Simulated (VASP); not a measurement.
Here is a VASP 6.6.1 calculation.

The input INCAR:

```
SYSTEM = Cd
ALGO = Normal
EDIFF = 1E-6
ENCUT = 500
GGA = PS
GGA_COMPAT = .FALSE.
ISIF = 2
ISMEAR = -1
LASPH = .TRUE.
LCHARG = .TRUE.
LELF = .TRUE.
LREAL = .FALSE.
LVHAR = .TRUE.
LWAVE = .FALSE.
NBANDS = 12
NELM = 120
PREC = Accurate
SIGMA = 0.05
```

KPOINTS

```
k-points
0
G
  9 9 9
  0 0 0
```

The input POSCAR:

```
Cd
1.0
    1.7487446022      1.7487446022      1.7487446022
   -1.7487446022      1.7487446022      1.7487446022
   -1.7487446022     -1.7487446022      1.7487446022
Cd
1
Direct
    0.0000000000      0.0000000000      0.0000000000
```

Potentials or basis: VASP PAW PBE potentials, release 64 (Cd).

Run with:

```console
$ cat potpaw_PBE.64/Cd/POTCAR > POTCAR
$ mpirun -np 1 vasp_std > vasp.out
```

Task: Estimate the band gap on the k mesh.

Result: Zero (bands 6 and 7 overlap by 2.84 eV).

Task: What does it give for the pressure?

Result: 0.3 GPa.

Caveat: the PAW data sets were made with another functional, which shifts forces and pressure a little.

The PBEsol single point behind this took 12 s on one MPI rank of Intel Xeon 8259CL. The host was shared with other jobs, which can slow a run.
